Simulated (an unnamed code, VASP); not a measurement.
One calculation of NbSb, two programs

```
CELL_PARAMETERS angstrom
-0.01776 3.11213 3.12387
3.13883 -0.03395 3.14006
3.14445 3.13394 -0.03957
ATOMIC_POSITIONS crystal
Nb 0.99489 0.01765 0.99525
Sb 0.25511 0.23235 0.25475
```

Change from the starting cell: all atoms moved at random (sigma 0.1 Å), cell strained at random (1 %).

Alike in both runs: task single point; functional PBE; k mesh 10 × 10 × 10; occupations gaussian, width 0.05 eV; no spin polarisation.

|  | VASP | unnamed code |
| --- | --- | --- |
| version | VASP 6.6.1 | unnamed code |
| potentials or method | VASP PAW PBE potentials, release 64 (Nb_sv, Sb), cutoff 500 eV | scalar-relativistic, plane waves, PAW |
| valence electrons in the cell | 18 | 28 |

```csv
,VASP,unnamed code,unnamed code less VASP
gap on the k mesh at the Fermi level (eV),none,none,-
pressure (GPa),0.4,0.5,+0.09
"traceless stress, the component that is largest in VASP (GPa)",3.65,3.68,+0.025
rms of the force components (eV/Å),0.613,0.618,+0.0050
```

Atom by atom the forces differ by 0.005 eV/Å (rms over components). A gap of «none» marks a metal or a gap that the smearing closes. With one functional, cell and mesh, what is left measures potentials, basis and numerics. VASP's potentials hold 18 valence electrons a cell and the unnamed code's 28, so a difference there can come from the potentials and not from the codes.

Neither program's run includes spin-orbit coupling.

Cost of the runs:

|  | VASP | unnamed code |
| --- | --- | --- |
| wall time | not given | 22 s |
| run on | 1 core | 2 threads |
| processor | Intel Xeon Platinum 8259CL (Skylake/Cascade Lake) | Arm Neoverse V2 |
| launch command | `mpirun -np 1 vasp_std > vasp.out` | `dft run input.yaml --threads 2 --pin off --max-ram 2662MiB --backend cpu --events-out ev --progress --plain --runs-dir out` |

Each run was timed once on a host shared with other jobs, which can slow it. A time includes anything else that the run computed. The unnamed code was a development build. These times show the scale of the cost.
